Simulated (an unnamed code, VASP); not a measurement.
Tl in VASP and in the unnamed code

Contents of INCAR:

```
SYSTEM = Tl
PREC = Accurate
ENCUT = 600
EDIFF = 1E-6
ISMEAR = -1
SIGMA = 0.05
LREAL = .FALSE.
LASPH = .TRUE.
NELM = 100
ALGO = Normal
ISIF = 3
LWAVE = .FALSE.
LCHARG = .FALSE.
GGA = CA
IBRION = 2
NSW = 45
EDIFFG = -0.005
```

The input KPOINTS:

```
Automatic mesh
0
G
  14 14 8
  0 0 0
```

The input POSCAR:

```
Tl
1.0
    3.3869275407      0.0000000000      0.0000000000
   -1.6934637703      2.9331652910      0.0000000000
    0.0000000000      0.0000000000      5.4846573638
Tl
2
Direct
    0.3333333333      0.6666666667      0.2500000000
    0.6666666667      0.3333333333      0.7500000000
```

Input for the unnamed code:

```yaml
crystal:
  lattice:
    - [3.3869275407, 0.0, 0.0]
    - [-1.6934637703, 2.933165291, 0.0]
    - [0.0, 0.0, 5.4846573638]
  atoms:
    - { symbol: Tl, position: [0.3333333333, 0.6666666667, 0.25] }
    - { symbol: Tl, position: [0.6666666667, 0.3333333333, 0.75] }
kpoints:
  mp_grid: { grid: [14, 14, 8] }
scf:
  occupations: { method: fermi_dirac, width: 0.05 }
hamiltonian:
  xc: lda
  pseudopotentials:
    kind: all_electron
    lapw: { basis_error: 0.0005 }
    relativity: none
output:
  forces: true
  stress: true
  eigenvalues: true
  populations: true
relax:
  f_tol: 0.005
  max_steps: 25
  cell: {}
```

Alike in both runs: task relaxation of cell and atoms; functional LDA; k mesh 14 × 14 × 8; occupations fermi-dirac, width 0.05 eV; no spin polarisation.

```csv
,VASP,unnamed code
version,VASP 6.6.1,unnamed code
potentials or method,"VASP PAW LDA potentials, release 64 (Tl_d), cutoff 600 eV","all-electron LAPW, non-relativistic"
```

```csv
,VASP,unnamed code,unnamed code less VASP
relaxed volume (Å³/atom),27.32,29.16,+1.843
relaxed length of the cell vector where the two differ most in proportion (Å),5.490,5.789,+0.2988
```

LDA's correlation is that of Perdew and Zunger in VASP and of Perdew and Wang (1992) in the unnamed code. The unnamed code ran all-electron here, and VASP with PAW potentials.

Neither program's run includes spin-orbit coupling.

How long it took:

- unnamed code: 210 s of wall time on 1 thread of an Intel Xeon Platinum 8375C (Ice Lake), started by `dft run input.yaml --threads 1 --pin off --max-ram 3072MiB --backend cpu --events-out ev --progress --plain --runs-dir out`.

Each time is that of a single run on a shared host, so it is rough. The unnamed code's time covers its whole relaxation, of 7 steps. The unnamed code was a development build. These times show the scale of the cost.
